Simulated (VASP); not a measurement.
# In3O (P3m1) in VASP: further runs

In3O is run at these levels: PBE; tasks: single point.

Program: VASP 6.6.1. These are calculated values, not measurements. Logs are shortened: lines on timing, memory, paths and dates and some standing lists are left out, and cuts for length are marked.

**1. The cell of the first run**

Symmetry: P3m1, No. 156, trigonal system. Conventional cell: a = 3.369 Å, b = 3.369 Å, c = 9.244 Å, α = 90.00°, β = 90.00°, γ = 120.00°. In (site symmetry 3m) has 10 In at 2.95 to 3.44 Å within 3.9 Å. Within 3.0 Å of In (site symmetry 3m) lie 3 O at 2.20 Å and 1 In at 2.95 Å. In (site symmetry 3m) has 3 O at 3.12 Å and 12 In at 3.37 to 3.97 Å within 4.1 Å. O (site symmetry 3m) has 3 In at 2.20 Å within 2.9 Å.

**2. Single point, PBE**

INCAR

```
SYSTEM = In3O
  ALGO = Normal
  EDIFF = 1E-6
  ENCUT = 520
  GGA = PE
  ISIF = 2
  ISMEAR = 0
  LASPH = .True.
  LCHARG = .False.
  LREAL = .False.
  LWAVE = .False.
  NBANDS = 55
  NELM = 60
  PREC = Accurate
  SIGMA = 0.2
```

KPOINTS

```
k-points
0
Gamma
  6 6 2
  0 0 0
```

POSCAR

```
In3O
1.0
    3.3692528888      0.0000000000      0.0000000000
   -1.6846264444      2.9178585935      0.0000000000
    0.0000000000      0.0000000000     18.4874976055
In O
6 2
Direct
    0.3333333333      0.6666666667      0.4499586600
    0.3333333333      0.6666666667      0.9499586600
    0.3333333333      0.6666666667      0.1095745995
    0.3333333333      0.6666666667      0.6095745995
    0.6666666667      0.3333333333      0.2964983430
    0.6666666667      0.3333333333      0.7964983430
    1.0000000000      1.0000000000      0.1646562975
    0.0000000000      0.0000000000      0.6646562975
```

Potentials or basis: VASP PAW PBE potentials, release 64 (In_d, O).

Launch:

```
$ cat potpaw_PBE.64/In_d/POTCAR potpaw_PBE.64/O/POTCAR > POTCAR
$ mpirun -np 1 vasp_std > vasp.out
```

OUTCAR:

```text
SYSTEM = In3O
   EDIFF = 1E-6
   ENCUT = 520
   GGA = PE
   ISIF = 2
   ISMEAR = 0
   LASPH = .True.
   LREAL = .False.
   NELM = 60
   PREC = Accurate

 ion  position               nearest neighbor table
   1  0.333  0.667  0.450-   4 2.95   5 3.44   5 3.44   5 3.44
   2  0.333  0.667  0.950-   3 2.95   6 3.44   6 3.44   6 3.44
   3  0.333  0.667  0.110-   7 2.20   7 2.20   7 2.20   2 2.95   5 3.97   5 3.97   5 3.97
   4  0.333  0.667  0.610-   8 2.20   8 2.20   8 2.20   1 2.95   6 3.97   6 3.97   6 3.97
   5  0.667  0.333  0.296-   1 3.44   1 3.44   1 3.44   3 3.97   3 3.97   3 3.97
   6  0.667  0.333  0.796-   2 3.44   2 3.44   2 3.44   4 3.97   4 3.97   4 3.97
   7  0.000  0.000  0.165-   3 2.20   3 2.20   3 2.20
   8  0.000  0.000  0.665-   4 2.20   4 2.20   4 2.20

  LATTYP: Found a hexagonal cell.
 ALAT       =     3.3692528888
 C/A-ratio  =     5.4871207997

  Lattice vectors:

 A1 = (   3.3692528888,   0.0000000000,   0.0000000000)
 A2 = (  -1.6846264444,   2.9178585935,   0.0000000000)
 A3 = (   0.0000000000,   0.0000000000,  18.4874976055)

Analysis of symmetry for initial positions (statically):
=====================================================================
 Subroutine PRICEL returns following result:

  LATTYP: Found a hexagonal cell.
 ALAT       =     3.3692528888
 C/A-ratio  =     2.7435603998

  Lattice vectors:

 A1 = (   3.3692528888,   0.0000000000,   0.0000000000)
 A2 = (  -1.6846264444,   2.9178585935,   0.0000000000)
 A3 = (   0.0000000000,   0.0000000000,   9.2437488027)

   2 primitive cells build up your supercell.

 Routine SETGRP: Setting up the symmetry group for a
 hexagonal supercell.

 Subroutine GETGRP returns: Found  6 space group operations
 (whereof  6 operations were pure point group operations)
 out of a pool of 24 trial point group operations.

The static configuration has the point symmetry C_3v.

Analysis of symmetry for dynamics (positions and initial velocities):
=====================================================================
 Subroutine PRICEL returns following result:

  LATTYP: Found a hexagonal cell.
 ALAT       =     3.3692528888
 C/A-ratio  =     2.7435603998

  Lattice vectors:

 A1 = (   3.3692528888,   0.0000000000,   0.0000000000)
 A2 = (  -1.6846264444,   2.9178585935,   0.0000000000)
 A3 = (   0.0000000000,   0.0000000000,   9.2437488027)

   2 primitive cells build up your supercell.

 Routine SETGRP: Setting up the symmetry group for a
 hexagonal supercell.

 Subroutine GETGRP returns: Found  6 space group operations
 (whereof  6 operations were pure point group operations)
 out of a pool of 24 trial point group operations.

The dynamic configuration has the point symmetry C_3v.

 Subroutine INISYM returns: Found  6 space group operations
 (whereof  6 operations are pure point group operations),
 and found     2 'primitive' translations

----------------------------------------------------------------------------------------

                                     Primitive cell

  volume of cell :      90.8753

  direct lattice vectors                    reciprocal lattice vectors
     3.369252889  0.000000000  0.000000000     0.296801704  0.171358544  0.000000000
    -1.684626444  2.917858594  0.000000000     0.000000000  0.342717088  0.000000000
     0.000000000  0.000000000  9.243748803     0.000000000  0.000000000  0.108181218

  length of vectors
     3.369252889  3.369252889  9.243748803     0.342717088  0.342717088  0.108181218

  position of ions in fractional coordinates (direct lattice)
     0.333333333  0.666666667  0.899917320
     0.333333333  0.666666667  0.219149199
     0.666666667  0.333333333  0.592996686
     0.000000000  0.000000000  0.329312595

  ion indices of the primitive-cell ions
   primitive index   ion index
                 1           1
                 2           4
                 3           5
                 4           8

----------------------------------------------------------------------------------------

 KPOINTS: k-points

Automatic generation of k-mesh.
 Grid dimensions read from file:
 generate k-points for:    6    6    2

 Generating k-lattice:

  Cartesian coordinates                     Fractional coordinates (reciprocal lattice)
     0.049466951  0.028559757  0.000000000     0.166666667  0.000000000  0.000000000
     0.000000000  0.057119515  0.000000000     0.000000000  0.166666667  0.000000000
     0.000000000  0.000000000  0.027045304     0.000000000  0.000000000  0.500000000

  Length of vectors
     0.057119515  0.057119515  0.027045304

  Shift w.r.t. Gamma in fractional coordinates (k-lattice)
     0.000000000  0.000000000  0.000000000

 Subroutine IBZKPT returns following result:
 ===========================================

 Found     14 irreducible k-points:

 Following reciprocal coordinates:
            Coordinates               Weight
  0.000000  0.000000  0.000000      1.000000
  0.166667  0.000000  0.000000      6.000000
  0.333333  0.000000  0.000000      6.000000
  0.500000  0.000000  0.000000      3.000000
  0.166667  0.166667  0.000000      6.000000
  0.333333  0.166667  0.000000     12.000000
  0.333333  0.333333  0.000000      2.000000
  0.000000  0.000000  0.500000      1.000000
  0.166667  0.000000  0.500000      6.000000
  0.333333  0.000000  0.500000      6.000000
  0.500000  0.000000  0.500000      3.000000
  0.166667  0.166667  0.500000      6.000000
  0.333333  0.166667  0.500000     12.000000
  0.333333  0.333333  0.500000      2.000000
   k-points           NKPTS =     14   k-points in BZ     NKDIM =     14   number of bands    NBANDS=     55
   number of dos      NEDOS =    301   number of ions     NIONS =      8
   total plane-waves  NPLWV = 109760
   dimension x,y,z NGX =    28 NGY =   28 NGZ =  140
   dimension x,y,z NGXF=    56 NGYF=   56 NGZF=  280
   ions per type =               6   2
   NGX,Y,Z   is equivalent  to a cutoff of  13.82, 13.82, 12.59 a.u.
   NGXF,Y,Z  is equivalent  to a cutoff of  27.63, 27.63, 25.18 a.u.
 SYSTEM =  In3O
   PREC   = accura    normal or accurate (medium, high low for compatibility)
   ISTART =      0    job   : 0-new  1-cont  2-samecut
   ICHARG =      2    charge: 1-file 2-atom 10-const
   ISPIN  =      1    spin polarized calculation?
   LNONCOLLINEAR =      F non collinear calculations
   LSORBIT =      F    spin-orbit coupling
   LASPH  =      T    aspherical Exc in radial PAW
   ENCUT  =  520.0 eV  38.22 Ry    6.18 a.u.   6.26  6.26 34.37*2*pi/ulx,y,z
   NELM   =     60;   NELMIN=  2; NELMDL= -5     # of ELM steps
   EDIFF  = 0.1E-05   stopping-criterion for ELM
   LREAL  =      F    real-space projection
   EDIFFG = 0.1E-04   stopping-criterion for IOM
   NSW    =      0    number of steps for IOM
   IBRION =     -1    ionic relax: 0-MD 1-quasi-New 2-CG
   NFREE  =      0    steps in history (QN), initial steepest desc. (CG)
   ISIF   =      2    stress and relaxation
   ISYM   =      2    0-nonsym 1-usesym 2-fastsym
   POTIM  = 0.5000    time-step for ionic-motion
   TEBEG  =    0.0;   TEEND  =   0.0 temperature during run
   PSTRESS=    0.0 pullay stress
   NELECT =      90.0000    total number of electrons
   NUPDOWN=      -1.0000    fix difference up-down
   EMIN   =  10.00;   EMAX   =-10.00  energy-range for DOS
   EFERMI =   0.00;   METHOD = LEGACY
   ISMEAR =     0;   SIGMA  =   0.20  broadening in eV -4-tet -1-fermi 0-gaus
   EFERMI_NEDOS =   21; number of points for ismear=-14 and -15
   IALGO  =     38    algorithm
   IMIX   =      4    mixing-type and parameters
     AMIX     =   0.40;   BMIX     =  1.00
     AMIX_MAG =   1.60;   BMIX_MAG =  1.00
  volume/ion in A,a.u.               =      22.72       153.31
  Fermi-wavevector in a.u.,A,eV,Ry     =   1.295181  2.447536 22.823676  1.677493
  Thomas-Fermi vector in A             =   2.426717
   LORBIT       =      0    0 simple, 1 ext, 2 COOP (PROOUT), +10 PAW based schemes
   GGA     = PE    functional components
   LHFCALC =     F    Hartree Fock is set to
   AEXX    =    0.0000 exact exchange contribution
   IVDW    =     0    specifies the selected vdW correction
   LEPSILON=     F    determine dielectric tensor
   LRPA    =     F    only Hartree local field effects (RPA)
 non-spin polarized calculation
 Gauss-broadening in eV      SIGMA  =   0.20
  energy-cutoff  :      520.00
  volume of cell :      181.75
 maximum number of plane-waves:      4920
 NGX is ok and might be reduce to    28

 number of electron      90.0000015 magnetization

 Free energy of the ion-electron system (eV)
  ---------------------------------------------------
  ext. energy  EPLUGINS =         0.00000000
  ---------------------------------------------------
  free energy    TOTEN  =       -29.33572045 eV

  energy without entropy =      -29.29254026  energy(sigma->0) =      -29.31413035

 E-fermi :   6.4600     XC(G=0):  -9.9969

 val. band max:        6.4059449100   @ k =   0.1667   0.0000   0.0000
 cond. band min:       6.5465722685   @ k =   0.3333   0.3333   0.5000
 fundamental gap:      0.1406273585
 Fermi energy:         6.4600207734

 k-point     1 :       0.0000    0.0000    0.0000
  band No.  band energies     occupation
      1     -12.2527      2.00000
      2     -12.2526      2.00000
      3      -8.2067      2.00000
      4      -8.2059      2.00000
      5      -8.1428      2.00000
      6      -8.1379      2.00000
[... 47 lines left out ...]
     54      15.1651      0.00000
     55      15.5801      0.00000

 k-point     2 :       0.1667    0.0000    0.0000
  band No.  band energies     occupation
      1     -12.2103      2.00000
      2     -12.2103      2.00000
      3      -8.1865      2.00000
      4      -8.1820      2.00000
      5      -8.1278      2.00000
      6      -8.1256      2.00000
[... 47 lines left out ...]
     54      13.5672      0.00000
     55      13.5923      0.00000
[... 636 lines left out ...]
     54      10.1091      0.00000
     55      10.4498      0.00000

 k-point    14 :       0.3333    0.3333    0.5000
  band No.  band energies     occupation
      1     -12.0949      2.00000
      2     -12.0949      2.00000
      3      -8.1058      2.00000
      4      -8.1058      2.00000
      5      -8.0929      2.00000
      6      -8.0929      2.00000
[... 47 lines left out ...]
     54       9.2868      0.00000
     55      10.8417      0.00000

------------------------ aborting loop because EDIFF is reached ----------------------------------------

  FORCE on cell =-STRESS in cart. coord.  units (eV):
  Direction    XX          YY          ZZ          XY          YZ          ZX
  --------------------------------------------------------------------------------------
  -------------------------------------------------------------------------------------
  Total       -0.0495302     -0.0495302     -0.0439717      0.0000000      0.0000000      0.0000000
  in kB       -0.4366207     -0.4366207     -0.3876215      0.0000000      0.0000000      0.0000000
  external PRESSURE =      -0.4202877 kB  Pullay stress =       0.0000000 kB

 VOLUME and BASIS-vectors are now :
 -----------------------------------------------------------------------------
  energy-cutoff  :      520.00
  volume of cell :      181.75
      direct lattice vectors                 reciprocal lattice vectors
     3.369252889  0.000000000  0.000000000     0.296801704  0.171358544  0.000000000
    -1.684626444  2.917858594  0.000000000     0.000000000  0.342717088  0.000000000
     0.000000000  0.000000000 18.487497605     0.000000000  0.000000000  0.054090609

 POSITION                                       TOTAL-FORCE (eV/Angst)
 -----------------------------------------------------------------------------------
     -0.00000      1.94524      8.31861        -0.000000      0.000000     -0.094925
     -0.00000      1.94524     17.56236        -0.000000      0.000000     -0.094925
     -0.00000      1.94524      2.02576         0.000000     -0.000000     -0.007713
     -0.00000      1.94524     11.26951         0.000000     -0.000000     -0.007713
      1.68463      0.97262      5.48151        -0.000000     -0.000000      0.047033
      1.68463      0.97262     14.72526         0.000000     -0.000000      0.047033
      0.00000      0.00000      3.04408        -0.000000      0.000000      0.055604
      0.00000      0.00000     12.28783        -0.000000      0.000000      0.055604
 -----------------------------------------------------------------------------------
    total drift:                                0.000001     -0.000000      0.001344

  FREE ENERGIE OF THE ION-ELECTRON SYSTEM (eV)
  ---------------------------------------------------
  free  energy   TOTEN  =       -29.3357204494 eV

  energy  without entropy=      -29.2925402591  energy(sigma->0) =      -29.31413035
```

Run time: 6.6 min. Hardware: 1 thread of Intel Xeon 8259CL, shared host; peak memory 0.33 GiB.

Results:

* Free energy: -29.3357 eV
* Pressure: 0.0 GPa
* Largest force: 0.095 eV/Å
* Band gap on the k mesh: zero (bands 45 and 46 overlap by 2.75 eV)

Forces in eV/Å, atoms in the order of the input:
```
In   0.000  0.000 -0.095
In   0.000  0.000 -0.095
In   0.000  0.000 -0.008
In   0.000  0.000 -0.008
In   0.000  0.000  0.047
In   0.000  0.000  0.047
O    0.000  0.000  0.056
O    0.000  0.000  0.056
```

Caveat: spin-orbit coupling is left out, which moves the levels of the heavy elements.

(Part 1 of 2 ends here.)

The gap in the log of VASP goes by the Fermi energy; the results here count the filled bands.